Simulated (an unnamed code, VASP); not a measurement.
One calculation of Cu, two programs

```xyz
1
Lattice="-1.4525 1.4525 1.3473 1.4525 -1.4525 1.3473 1.4525 1.4525 -1.3473" Properties=species:S:1:pos:R:3 pbc="T T T"
Cu    0.0000    0.0000    0.0000
```

Alike in both runs: functional PBEsol; k mesh 14 × 14 × 14; occupations fermi-dirac, width 0.15 eV; no spin polarisation.

The unnamed code relaxed the structure, and its values are those at the end. VASP's run is a single point on that final structure, the one shown.

```csv
,VASP,unnamed code
version,VASP 6.6.1,unnamed code
potentials or method,"VASP PAW PBE potentials, release 64 (Cu), cutoff 600 eV","plane waves, PAW"
valence electrons in the cell,11,19
```

VASP gave:

| Quantity | Value |
| --- | --- |
| pressure (GPa) | 0.8 |

Problem. Estimate the unnamed code's values.

Solution. Pressure (GPa): 0.0.

VASP's potentials were made for PBE, not for PBEsol. The functional is the same, so the differences come from potentials, cutoffs and numerics. VASP's potentials hold 11 valence electrons a cell and the unnamed code's 19, so a difference there can come from the potentials and not from the codes.
